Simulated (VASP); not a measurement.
Set up this calculation in VASP 6.6.1, as the native input.

- Task: single point
- Functional: PBE
- Potentials or basis: VASP PAW PBE potentials, release 64 (Ga_d, Sn_d)
- Cutoff: 500 eV
- k mesh: 7 × 7 × 7
- Occupations: gaussian, width 0.1 eV
- Spin: non-collinear spin, zero start, spin-orbit coupling
- Starting moments: [[0.0, 0.0, 0.0], [0.0, 0.0, 0.0]] μB
- Dipole correction: no
- Further INCAR settings: ALGO = Normal; EDIFF = 1e-06; NBANDS = 39

The structure of GaSn lies in POSCAR:

```
GaSn
1.0
    0.0000000000      2.7293289900      2.7293289900
    2.7293289900      0.0000000000      2.7293289900
    2.7293289900      2.7293289900      0.0000000000
Ga Sn
1 1
Direct
    0.5000000000      0.5000000000      0.5000000000
    0.0000000000      0.0000000000      0.0000000000
```

The input as run:

INCAR

```
SYSTEM = GaSn
PREC = Accurate
ENCUT = 500
EDIFF = 1E-6
ISMEAR = 0
SIGMA = 0.1
LREAL = .FALSE.
LASPH = .TRUE.
NELM = 200
ALGO = Normal
ISIF = 2
LWAVE = .FALSE.
LCHARG = .FALSE.
LNONCOLLINEAR = .TRUE.
MAGMOM = 0 0 0 0 0 0
LORBIT = 11
LSORBIT = .TRUE.
GGA_COMPAT = .FALSE.
LORBMOM = .TRUE.
GGA = PE
NBANDS = 39
```

KPOINTS

```
regular mesh
0
G
  7 7 7
  0 0 0
```

Potentials or basis: VASP PAW PBE potentials, release 64 (Ga_d, Sn_d).

Launch:

```sh
$ cat potpaw_PBE.64/Ga_d/POTCAR potpaw_PBE.64/Sn_d/POTCAR > POTCAR
$ mpirun -np 1 vasp_ncl > vasp.out
```

Results of the run:

The pressure is 14.2 GPa and the net moment is 0.00 μB per cell. The valence electrons inside the program's atomic spheres are Ga 11.72; Sn 12.39.

Caveat: the cell stands under pressure.

Run time: 76 s on 1 thread of Intel(R) Xeon(R) Processor (Emerald Rapids), on a shared host, peak memory 0.26 GiB.
